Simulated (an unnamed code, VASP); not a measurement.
LiF: VASP beside the unnamed code

File POSCAR:

```
LiF
1.0
    0.0000000000      2.0336720977      2.0336720977
    2.0336720977      0.0000000000      2.0336720977
    2.0336720977      2.0336720977      0.0000000000
Li F
1 1
Direct
    0.0000000000      0.0000000000      0.0000000000
    0.5000000000      0.5000000000      0.5000000000
```

File INCAR.step1:

```
PREC = Accurate
ENCUT = 520
EDIFF = 1E-5
ISMEAR = 0
SIGMA = 0.02
LREAL = F
LASPH = T
NELM = 80
ALGO = Normal
ISIF = 2
LWAVE = T
LCHARG = F
NBANDS = 12
GGA = PE
```

The input INCAR.step2:

```
PREC = Accurate
ENCUT = 520
EDIFF = 1E-7
ISMEAR = 0
SIGMA = 0.02
LREAL = F
LASPH = T
NELM = 80
ALGO = Normal
ISIF = 2
LWAVE = F
LCHARG = F
GGA = PE
LHFCALC = T
HFSCREEN = 0.2079
PRECFOCK = Normal
NBANDS = 12
ISTART = 1
```

KPOINTS

```
regular mesh
0
Gamma
  8 8 8
```

Input for the unnamed code:

```yaml
crystal:
  lattice:
    - [0.0, 2.0336720977, 2.0336720977]
    - [2.0336720977, 0.0, 2.0336720977]
    - [2.0336720977, 2.0336720977, 0.0]
  atoms:
    - { symbol: Li, position: [0.0, 0.0, 0.0] }
    - { symbol: F, position: [0.5, 0.5, 0.5] }
basis:
  ecutwfc: 420
kpoints:
  mp_grid: { grid: [8, 8, 8] }
  band_path:
    path:
      - [[0.0, 0.0, 0.0], [0.5, 0.0, 0.5], [0.625, 0.25, 0.625]]
      - [[0.375, 0.375, 0.75], [0.0, 0.0, 0.0], [0.5, 0.5, 0.5], [0.5, 0.25, 0.75], [0.5, 0.0, 0.5]]
    npoints: 4
hamiltonian:
  xc: hse06
scf:
  occupations: { method: gaussian, width: 0.02 }
output:
  forces: true
  stress: true
  eigenvalues: true
  populations: true
  dos: { projected: true, de: 0.02 }
  bader: false
  write_density: true
  write_potential: true
  elf: true
  volumetric_format: npy
```

Alike in both runs: task single point; functional HSE06; k mesh 8 × 8 × 8; occupations gaussian, width 0.02 eV; no spin polarisation.

|  | VASP | unnamed code |
| --- | --- | --- |
| version | VASP 6.6.1 | unnamed code |
| potentials or method | VASP PAW PBE potentials, release 64 (Li_sv, F) | scalar-relativistic, plane waves, PAW |
| plane-wave cutoff (eV) | 520 | 420 |
| valence electrons in the cell | 10 | 10 |

```csv
,VASP,unnamed code,unnamed code less VASP
gap on the k mesh at the Fermi level (eV),11.11,11.12,+0.011
least direct gap on the mesh (eV),11.11,11.12,+0.011
```

With one functional, cell and mesh, what is left measures potentials, basis and numerics. The unnamed code's warnings: stress exchange threshold loose, stress scf threshold loose.

Noted on VASP's run: the cutoff is under 1.25 times that of the potentials, so the pressure is a little rough.

Run times:

|  | VASP | unnamed code |
| --- | --- | --- |
| wall time | not given | 108 s |
| run on | 1 core | 1 thread |
| processor | AMD EPYC 7R13 (Zen 3) | Intel Xeon at 2.7 GHz |
| launch command | `mpirun -np 1 vasp_std > vasp.out` | `dft run input.yaml --threads 1 --pin off --max-ram 2560MiB --backend cpu --events-out ev --progress --plain --runs-dir out` |

Each time is that of a single run on a host shared with other jobs, which can slow it. A time includes anything else that the run computed. The unnamed code was a development build.
